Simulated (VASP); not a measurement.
# YAl15O23 (a cell with a defect) in VASP: further runs

Runs on YAl15O23 (a cell with a defect). Level: PBE. Tasks: single point.

All numbers are computed with VASP 6.6.1; they aren't measurements. Logs are shortened: lines on timing, memory, paths and dates and some standing lists are left out, and cuts for length are marked.

## Step 1: The cell of the first run

The cell holds a defect, 39 atoms: a = 5.181 Å, b = 10.361 Å, c = 10.361 Å, α = 55.29°, β = 55.29°, γ = 55.29°.

## Step 2: Single point, PBE

INCAR

```
PREC     = Accurate       # precision mode
ENCUT    = 520            # plane-wave cutoff, eV
EDIFF    = 1E-6           # SCF threshold, eV
ISMEAR   = -1             # smearing method
SIGMA    = 0.01           # smearing width, eV
LREAL    = Auto         
LASPH    = True           # aspherical terms in the spheres
NELM     = 120            # most SCF steps
ALGO     = Normal         # electronic algorithm
ISIF     = 2              # what is computed and relaxed
LWAVE    = False          # write WAVECAR
LCHARG   = True           # write CHGCAR
GGA      = PE             # functional
LELF     = True           # ELF
LVHAR    = True         
NBANDS   = 122            # bands
GGA_COMPAT= False
```

KPOINTS

```
Automatic mesh
0
Gamma
  1 1 1
  0.25 0.25 0.25
```

POSCAR

```
YAl15O23
1.0
    2.4039417600      1.3879164200      4.3742070900
   -4.8078835200      2.7758328500      8.7484141900
    0.0000000000     -5.5516656900      8.7484141900
Al Y O
15 1 23
Direct
    0.7045909319      0.3388843673      0.3040407649
    0.1436416330      0.0772404570      0.0772363112
    0.3616591952      0.1717112402      0.1765676270
    0.6236852148      0.3232711289      0.8362664160
    0.8394304647      0.4282110704      0.9260643505
    0.1352207968      0.0635705751      0.5696707315
    0.3328708567      0.1588324987      0.6992502092
    0.6411726330      0.8287583614      0.3208948105
    0.8499282514      0.9302242864      0.4253434266
    0.1404239039      0.5818628665      0.0686678057
    0.3413548361      0.6884584728      0.1686559816
    0.6488216413      0.8169366878      0.8222393348
    0.8458653591      0.9264900120      0.9256216275
    0.1481539460      0.5727261167      0.5708739395
    0.3418408928      0.6727612231      0.6788732431
    0.9582518560      0.4188278782      0.4497092958
    0.4612669906      0.0217182843      0.3713334831
    0.9591406856      0.1257549908      0.2761250455
    0.0849285432      0.3752994980      0.2128322310
    0.7455286373      0.2238620008      0.0295271622
    0.5539151673      0.4745064627      0.1251139066
    0.4420159563      0.0254059017      0.8809002583
    0.9320502880      0.1263715328      0.7874339694
    0.0350633489      0.3757325320      0.7189439937
    0.4205706925      0.2499953349      0.4856474405
    0.2346859447      0.2793988950      0.9743095873
    0.5029275618      0.4685170842      0.6496631346
    0.4170358483      0.5371617013      0.3683417035
    0.9367083964      0.6539755836      0.2487028127
    0.0556972647      0.8812557465      0.2198698313
    0.7452460362      0.7236652164      0.0232294050
    0.2448549972      0.7769321235      0.4721267685
    0.5557069174      0.9759398383      0.1216562120
    0.4324351161      0.5290951463      0.8777222474
    0.9289074863      0.6235106331      0.7786135715
    0.0457774015      0.8695437795      0.7235854281
    0.7482982221      0.7105387081      0.5247668429
    0.2497600100      0.7825560878      0.9631759571
    0.5463883631      0.9554840054      0.6322974881
```

Potentials or basis: VASP PAW PBE potentials, release 64 (Al, Y_sv, O).

Launch:

```sh
$ cat potpaw_PBE.64/Al/POTCAR potpaw_PBE.64/Y_sv/POTCAR potpaw_PBE.64/O/POTCAR > POTCAR
$ mpirun -np 1 vasp_std > vasp.out
```

OUTCAR:

```text
PREC = Accurate
   ENCUT = 520
   EDIFF = 1E-6
   ISMEAR = -1
   LREAL = Auto
   LASPH = True
   NELM = 120
   ISIF = 2
   GGA = PE

 ion  position               nearest neighbor table
   1  0.705  0.339  0.304-  25 1.72  19 1.80  21 1.86  18 1.92  28 1.96   3 2.67  11 2.84  16 3.01
                            16 3.10   5 3.19   7 3.22  10 3.25
   2  0.144  0.077  0.077-  30 1.84  22 1.88  20 1.88  26 1.94  18 1.95  33 1.97   3 2.65   9 2.79
                            13 2.82   5 2.82   7 3.13  11 3.20   3 3.21
   3  0.362  0.172  0.177-  20 1.85  17 1.86  19 1.87  18 1.94  33 1.95  26 2.03   2 2.65   1 2.67
                             4 2.72   8 2.74   6 3.17   2 3.21  10 3.34  16 3.79
   4  0.624  0.323  0.836-  26 1.83  27 1.84  23 1.87  20 1.95  34 1.97  24 1.98   5 2.65   3 2.72
                            15 2.81   7 2.85  16 3.09   5 3.22  13 3.25
   5  0.839  0.428  0.926-  35 1.84  26 1.87  21 1.88  20 1.97  34 1.97  24 2.04   4 2.65  10 2.80
                             2 2.82  14 2.84  12 3.18   1 3.19   4 3.22
   6  0.135  0.064  0.570-  36 1.84  17 1.87  39 2.06  23 2.19  25 2.56  13 2.83   7 2.84   9 2.84
                            16 2.86  15 3.17   3 3.17   7 3.25
   7  0.333  0.159  0.699-  25 1.72  22 1.77  23 1.88  24 1.92  39 2.07  12 2.74   6 2.84   4 2.85
                            16 3.09   2 3.13   1 3.22   6 3.25
   8  0.641  0.829  0.321-  29 1.81  33 1.86  32 1.90  17 1.91  37 1.97  30 2.03   9 2.71   3 2.74
                            11 2.80  15 2.87   9 3.23  13 3.24  16 3.26
   9  0.850  0.930  0.425-  39 1.86  32 1.87  18 1.89  17 1.94  30 1.99  37 2.14   8 2.71   2 2.79
                             6 2.84  14 2.86  12 3.22   8 3.23
  10  0.140  0.582  0.069-  34 1.84  31 1.86  19 1.86  29 1.90  38 1.97  21 2.03  11 2.69  13 2.76
                             5 2.80  16 3.05  15 3.21   1 3.25  11 3.26   3 3.34
  11  0.341  0.688  0.169-  30 1.85  28 1.85  31 1.85  29 1.94  38 1.99  21 2.03  10 2.69  12 2.77
                             8 2.80   1 2.84   2 3.20  10 3.26  16 3.27  14 3.28
  12  0.649  0.817  0.822-  35 1.82  39 1.82  38 1.83  36 1.95  31 1.97  22 2.07  13 2.73   7 2.74
                            11 2.77  15 2.77   5 3.18   9 3.22  13 3.27
  13  0.846  0.926  0.926-  38 1.86  33 1.87  23 1.87  22 1.94  31 1.98  36 2.01  12 2.73  10 2.76
                             2 2.82   6 2.83   8 3.24   4 3.25  12 3.27
  14  0.148  0.573  0.571-  28 1.86  37 1.88  24 1.91  27 1.91  32 1.98  35 2.01  15 2.67   5 2.84
                             9 2.86  16 3.22  16 3.25  11 3.28  15 3.29
  15  0.342  0.673  0.679-  36 1.85  34 1.87  37 1.88  27 1.92  32 2.00  35 2.01  14 2.67  12 2.77
                             4 2.81   8 2.87   6 3.17  10 3.21  14 3.29  16 3.42
  16  0.958  0.419  0.450-  27 2.09  25 2.11  29 2.11  19 2.40  28 2.77  28 2.78  24 2.79   6 2.86
                            37 2.98   1 3.01  21 3.03  23 3.05  10 3.05   7 3.09   4 3.09   1 3.10
  17  0.461  0.022  0.371-   3 1.86   6 1.87   8 1.91   9 1.94
  18  0.959  0.126  0.276-   9 1.89   1 1.92   3 1.94   2 1.95
  19  0.085  0.375  0.213-   1 1.80  10 1.86   3 1.87  16 2.40
  20  0.746  0.224  0.030-   3 1.85   2 1.88   4 1.95   5 1.97
  21  0.554  0.475  0.125-   1 1.86   5 1.88  11 2.03  10 2.03  16 3.03
  22  0.442  0.025  0.881-   7 1.77   2 1.88  13 1.94  12 2.07
  23  0.932  0.126  0.787-  13 1.87   4 1.87   7 1.88   6 2.19  16 3.05
  24  0.035  0.376  0.719-  14 1.91   7 1.92   4 1.98   5 2.04  16 2.79
  25  0.421  0.250  0.486-   7 1.72   1 1.72  16 2.11   6 2.56
  26  0.235  0.279  0.974-   4 1.83   5 1.87   2 1.94   3 2.03
  27  0.503  0.469  0.650-   4 1.84  14 1.91  15 1.92  16 2.09
  28  0.417  0.537  0.368-  11 1.85  14 1.86   1 1.96  16 2.77  16 2.78
  29  0.937  0.654  0.249-   8 1.81  10 1.90  11 1.94  16 2.11
  30  0.056  0.881  0.220-   2 1.84  11 1.85   9 1.99   8 2.03
  31  0.745  0.724  0.023-  11 1.85  10 1.86  12 1.97  13 1.98
  32  0.245  0.777  0.472-   9 1.87   8 1.90  14 1.98  15 2.00
  33  0.556  0.976  0.122-   8 1.86  13 1.87   3 1.95   2 1.97
  34  0.432  0.529  0.878-  10 1.84  15 1.87   4 1.97   5 1.97
  35  0.929  0.624  0.779-  12 1.82   5 1.84  14 2.01  15 2.01
  36  0.046  0.870  0.724-   6 1.84  15 1.85  12 1.95  13 2.01
  37  0.748  0.711  0.525-  15 1.88  14 1.88   8 1.97   9 2.14  16 2.98
  38  0.250  0.783  0.963-  12 1.83  13 1.86  10 1.97  11 1.99
  39  0.546  0.955  0.632-  12 1.82   9 1.86   6 2.06   7 2.07

  LATTYP: Found a base centered monoclinic cell.
 ALAT       =    14.1357249055
 B/A-ratio  =     0.6802457681
 C/A-ratio  =     0.3664920511
 COS(beta)  =    -0.1016821385

  Lattice vectors:

 A1 = (   7.2118252800,  -1.3879164300,  -4.3742071000)
 A2 = (   2.4039417600,   6.9395821100,  -4.3742071000)
 A3 = (   2.4039417600,   1.3879164200,   4.3742070900)

Analysis of symmetry for initial positions (statically):
=====================================================================
 Subroutine PRICEL returns:
 Original cell was already a primitive cell.

 Routine SETGRP: Setting up the symmetry group for a
 base centered monoclinic supercell.

 Subroutine GETGRP returns: Found  1 space group operations
[... 130 lines left out ...]
  Cartesian coordinates                     Fractional coordinates (reciprocal lattice)
     0.207991728  0.120084080  0.076204287     1.000000000  0.000000000  0.000000000
    -0.103995864  0.060042040  0.038102144    -0.000000000  1.000000000  0.000000000
    -0.000000000 -0.120084080  0.038102144     0.000000000  0.000000000  1.000000000

  Length of vectors
     0.251967932  0.125983966  0.125983966

  Shift w.r.t. Gamma in fractional coordinates (k-lattice)
     0.250000000  0.250000000  0.250000000

 Subroutine IBZKPT returns following result:
 ===========================================

 Found      1 irreducible k-points:

 Following reciprocal coordinates:
            Coordinates               Weight
  0.250000  0.250000  0.250000      2.000000
   k-points           NKPTS =      1   k-points in BZ     NKDIM =      1   number of bands    NBANDS=    122
   number of dos      NEDOS =    301   number of ions     NIONS =     39
   total plane-waves  NPLWV = 256000
   dimension x,y,z NGX =    40 NGY =   80 NGZ =   80
   dimension x,y,z NGXF=    80 NGYF=  160 NGZF=  160
   ions per type =              15   1  23
   NGX,Y,Z   is equivalent  to a cutoff of  12.84, 12.84, 12.84 a.u.
   NGXF,Y,Z  is equivalent  to a cutoff of  25.67, 25.67, 25.67 a.u.
 SYSTEM =  unknown system
   PREC   = accura    normal or accurate (medium, high low for compatibility)
   ISTART =      0    job   : 0-new  1-cont  2-samecut
   ICHARG =      2    charge: 1-file 2-atom 10-const
   ISPIN  =      1    spin polarized calculation?
   LNONCOLLINEAR =      F non collinear calculations
   LSORBIT =      F    spin-orbit coupling
   LASPH  =      T    aspherical Exc in radial PAW
   ENCUT  =  520.0 eV  38.22 Ry    6.18 a.u.   9.63 19.27 19.27*2*pi/ulx,y,z
   NELM   =    120;   NELMIN=  2; NELMDL= -5     # of ELM steps
   EDIFF  = 0.1E-05   stopping-criterion for ELM
   LREAL  =      T    real-space projection
   EDIFFG = 0.1E-04   stopping-criterion for IOM
   NSW    =      0    number of steps for IOM
   IBRION =     -1    ionic relax: 0-MD 1-quasi-New 2-CG
   NFREE  =      0    steps in history (QN), initial steepest desc. (CG)
   ISIF   =      2    stress and relaxation
   ISYM   =      2    0-nonsym 1-usesym 2-fastsym
   POTIM  = 0.5000    time-step for ionic-motion
   TEBEG  =    0.0;   TEEND  =   0.0 temperature during run
   PSTRESS=    0.0 pullay stress
   NELECT =     194.0000    total number of electrons
   NUPDOWN=      -1.0000    fix difference up-down
   EMIN   =  10.00;   EMAX   =-10.00  energy-range for DOS
   EFERMI =   0.00;   METHOD = LEGACY
   ISMEAR =    -1;   SIGMA  =   0.01  broadening in eV -4-tet -1-fermi 0-gaus
   EFERMI_NEDOS =   21; number of points for ismear=-14 and -15
   IALGO  =     38    algorithm
   IMIX   =      4    mixing-type and parameters
     AMIX     =   0.40;   BMIX     =  1.00
     AMIX_MAG =   1.60;   BMIX_MAG =  1.00
  volume/ion in A,a.u.               =       8.98        60.61
  Fermi-wavevector in a.u.,A,eV,Ry     =   1.344444  2.540631 24.592943  1.807530
  Thomas-Fermi vector in A             =   2.472437
   LORBIT       =      0    0 simple, 1 ext, 2 COOP (PROOUT), +10 PAW based schemes
   GGA     = PE    functional components
   LHFCALC =     F    Hartree Fock is set to
   AEXX    =    0.0000 exact exchange contribution
   IVDW    =     0    specifies the selected vdW correction
   LEPSILON=     F    determine dielectric tensor
   LRPA    =     F    only Hartree local field effects (RPA)
 non-spin polarized calculation
  energy-cutoff  :      520.00
  volume of cell :      350.27
 maximum number of plane-waves:      9444
 NGX is ok and might be reduce to    40
   NGX = 19   NGY = 39   NGZ = 39

 number of electron     193.9999997 magnetization

 Free energy of the ion-electron system (eV)
  ---------------------------------------------------
  ext. energy  EPLUGINS =         0.00000000
  ---------------------------------------------------
  free energy    TOTEN  =      -288.64807680 eV

  energy without entropy =     -288.64807680  energy(sigma->0) =     -288.64807680

 E-fermi :   9.2707     XC(G=0): -11.5493

 val. band max:        8.8855921568   @ k =   0.2500   0.2500   0.2500
 cond. band min:      11.9658490133   @ k =   0.2500   0.2500   0.2500
 fundamental gap:      3.0802568565
 Fermi energy:         9.2706735028

 k-point     1 :       0.2500    0.2500    0.2500
  band No.  band energies     occupation
      1     -33.2445      2.00000
      2     -14.3683      2.00000
      3     -14.2965      2.00000
      4     -13.6627      2.00000
      5     -13.2078      2.00000
      6     -12.3694      2.00000
[... 101 lines left out ...]
    108      15.1311      0.00000
    109      15.2104      0.00000
 [bands above 109 left out]

------------------------ aborting loop because EDIFF is reached ----------------------------------------

  FORCE on cell =-STRESS in cart. coord.  units (eV):
  Direction    XX          YY          ZZ          XY          YZ          ZX
  --------------------------------------------------------------------------------------
  -------------------------------------------------------------------------------------
  Total       25.0200308     29.8677384     12.2864705      0.5022769      1.0074892     -0.8774994
  in kB      114.4459909    136.6202524     56.2004622      2.2975025      4.6084316     -4.0138357
  external PRESSURE =     102.4222352 kB  Pullay stress =       0.0000000 kB

 VOLUME and BASIS-vectors are now :
 -----------------------------------------------------------------------------
  energy-cutoff  :      520.00
  volume of cell :      350.27
      direct lattice vectors                 reciprocal lattice vectors
     2.403941760  1.387916420  4.374207090     0.207991728  0.120084080  0.076204287
    -4.807883520  2.775832850  8.748414190    -0.103995864  0.060042040  0.038102144
     0.000000000 -5.551665690  8.748414190    -0.000000000 -0.120084080  0.038102144

 POSITION                                       TOTAL-FORCE (eV/Angst)
 -----------------------------------------------------------------------------------
      0.06448      0.23067      8.70660         0.003597     -0.085790     -0.007815
     -0.02606     -0.01502      1.97975         0.025086      0.000712      0.020643
      0.04384     -0.00165      4.62886        -0.002483      0.006886      0.036824
     -0.05495     -2.87970     12.87224         0.067551      0.022175      0.028025
     -0.04085     -2.78750     15.51960         0.028441      0.000483      0.063382
      0.01942     -2.79848      6.13134        -0.061746     -0.123746     -0.058503
[... 31 lines left out ...]
     -3.16203     -2.82834     16.36489         0.008393      0.000673      0.038624
     -3.28037     -0.09970     16.28059         0.009795      0.000489      0.048807
 -----------------------------------------------------------------------------------
    total drift:                               -0.004144      0.011411     -0.005452

  FREE ENERGIE OF THE ION-ELECTRON SYSTEM (eV)
  ---------------------------------------------------
  free  energy   TOTEN  =      -288.6480768039 eV

  energy  without entropy=     -288.6480768039  energy(sigma->0) =     -288.64807680
```

Wall time 4.3 min (1 thread of Intel Xeon (Emerald Rapids), shared host); peak memory 0.57 GiB.

Results:

- Free energy: -288.6481 eV
- Pressure: 10.2 GPa
- Largest force: 1.621 eV/Å
- Band gap on the k mesh: 3.08 eV

Forces in eV/Å, atoms in the order of the input:
```
Al   0.004 -0.086 -0.008
Al   0.025  0.001  0.021
Al  -0.002  0.007  0.037
Al   0.068  0.022  0.028
Al   0.028  0.000  0.063
Al  -0.062 -0.124 -0.059
Al   0.038  0.166  0.193
Al  -0.004  0.003  0.056
Al  -0.013 -0.008  0.063
Al   0.017  0.029  0.039
Al   0.071 -0.041  0.073
Al  -0.003 -0.020  0.030
Al   0.023  0.023  0.066
Al  -0.024 -0.029  0.015
Al   0.022 -0.022  0.025
Y   -0.170 -0.025 -0.372
O   -0.039  0.011  0.111
O    0.052 -0.006  0.073
O   -0.011  0.029 -0.006
O    0.042  0.006  0.016
O    0.017  0.005  0.047
O    0.038  0.016  0.064
O    0.088  0.183  0.014
O    0.083  0.012  0.121
O   -0.682 -0.059 -1.470
O    0.045  0.009  0.030
O   -0.027 -0.069  0.052
O    0.156 -0.011  0.198
O    0.016  0.035  0.096
O    0.032 -0.011  0.047
O    0.011 -0.017  0.045
O   -0.001  0.008  0.046
O    0.025  0.029  0.049
O    0.045  0.004  0.030
O   -0.011 -0.007  0.023
O    0.074 -0.066  0.034
O    0.009  0.002  0.021
O    0.008  0.001  0.039
O    0.010  0.000  0.049
```

Stress tensor (GPa, compression positive):
```
11.44  0.23 -0.40
 0.23 13.66  0.46
-0.40  0.46  5.62
```

Caveat: the k points lie up to 1.22 Å⁻¹ apart.

(Part 1 of 2 ends here.)
